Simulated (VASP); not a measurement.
Here is a VASP 6.6.1 calculation.

File INCAR:

```
SYSTEM = Al3HRu4
PREC     = Accurate       ! precision mode
ENCUT    = 520            ! plane-wave cutoff, eV
EDIFF    = 1E-6           ! SCF threshold, eV
ISMEAR   = 0              ! smearing method
SIGMA    = 0.1            ! smearing width, eV
LREAL    = .False.        ! projectors in reciprocal space
LASPH    = .True.         ! aspherical terms in the spheres
NELM     = 60             ! most SCF steps
ALGO     = Normal         ! electronic algorithm
ISIF     = 2              ! what is computed and relaxed
LWAVE    = .False.        ! write WAVECAR
LCHARG   = .False.        ! write CHGCAR
LDIPOL   = .True.       
IDIPOL   = 3            
DIPOL    = 0.5 0.5 0.483
GGA      = PS             ! functional
IBRION   = 2              ! ionic algorithm
NSW      = 90             ! ionic steps
EDIFFG   = -0.03          ! ionic threshold
KPAR     = 4
```

KPOINTS

```
regular mesh
0
Gamma
  10 10 1
  0 0 0
```

Contents of POSCAR:

```
Al3HRu4
1.0
    2.9764078218      0.0000000000      0.0000000000
    0.0000000000      2.9764078218      0.0000000000
    0.0000000000      0.0000000000     27.9292234653
Ru Al H
4 3 1
Selective dynamics
Direct
    0.5000000000      0.5000000000      0.3043407207  F F F
    0.5000000000      0.5000000000      0.4109103798  F F F
    0.5000000000      0.5000000000      0.5161545893  T T T
    0.5000000000      0.5000000000      0.6191409097  T T T
    0.0000000000      0.0000000000      0.3576255503  F F F
    0.0000000000      0.0000000000      0.4633640873  T T T
    0.0000000000      0.0000000000      0.5690027734  T T T
    0.0000000000      0.0000000000      0.6234374846  T T T
```

Potentials or basis: VASP PAW PBE potentials, release 64 (Ru_pv, Al, H).

Command:

```bash
$ cat potpaw_PBE.64/Ru_pv/POTCAR potpaw_PBE.64/Al/POTCAR potpaw_PBE.64/H/POTCAR > POTCAR
$ mpirun -np 4 vasp_std > vasp.out
```

Problem. What does it give for the band gap on the k mesh?

Solution. Zero (bands 33 and 34 overlap by 2.08 eV).

Problem. Estimate the energy gained by relaxing.

Solution. 68.9 meV/atom.

Final structure:
```cif
data_structure
_symmetry_space_group_name_H-M 'P 1'
_symmetry_Int_Tables_number 1
_cell_length_a 2.9764
_cell_length_b 2.9764
_cell_length_c 27.9292
_cell_angle_alpha 90.000
_cell_angle_beta 90.000
_cell_angle_gamma 90.000
_cell_volume 247.43
loop_
_atom_site_label
_atom_site_type_symbol
_atom_site_fract_x
_atom_site_fract_y
_atom_site_fract_z
_atom_site_occupancy
Ru1 Ru 0.50000 0.50000 0.30434 1
Ru2 Ru 0.50000 0.50000 0.41091 1
Ru3 Ru 0.50000 0.50000 0.51597 1
Ru4 Ru 0.50000 0.50000 0.62221 1
Al1 Al 0.00000 0.00000 0.35763 1
Al2 Al 0.00000 0.00000 0.46351 1
Al3 Al 0.00000 0.00000 0.56758 1
H1 H 0.00000 0.00000 0.63700 1
```

Cost: the PBEsol relaxation behind this (8 atoms in its input) took 15 min of wall time on 4 MPI ranks of Intel Xeon Platinum 8259CL (Skylake/Cascade Lake). The host was shared with other jobs.
